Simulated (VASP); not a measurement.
A run of VASP 6.6.1 is set up as follows.

INCAR

```
SYSTEM = K
PREC = Accurate
ENCUT = 520
EDIFF = 1E-6
ISMEAR = -1
SIGMA = 0.1
LREAL = .FALSE.
LASPH = .TRUE.
NELM = 80
ALGO = Normal
ISIF = 2
LWAVE = .FALSE.
LCHARG = .FALSE.
GGA = PE
NBANDS = 26
```

Contents of KPOINTS:

```
Automatic mesh
0
G
  8 8 3
  0 0 0
```

Contents of POSCAR:

```
K
1.0
    3.6129155327      0.0000000000      0.0000000000
   -1.8064577664      3.1288766331      0.0000000000
    0.0000000000      0.0000000000     11.7419754814
K
4
Direct
    0.0000000000      0.0000000000      0.0000000000
    0.0000000000      0.0000000000      0.5000000000
    0.3333333333      0.6666666667      0.2500000000
    0.6666666667      0.3333333333      0.7500000000
```

Potentials or basis: VASP PAW PBE potentials, release 64 (K_sv).

Command:

```bash
$ cat potpaw_PBE.64/K_sv/POTCAR > POTCAR
$ mpirun -np 1 vasp_std > vasp.out
```

Question: Estimate the band gap on the k mesh.

Answer: Zero (bands 18 and 19 overlap by 2.73 eV).

Question: Predict the pressure.

Answer: 12.1 GPa.

Caveat: the cell stands under pressure.

The PBE single point behind this (4 atoms in its input) took 38 s of wall time on one MPI rank of Intel Xeon 6975P-C (Granite Rapids). The host was shared with other jobs.
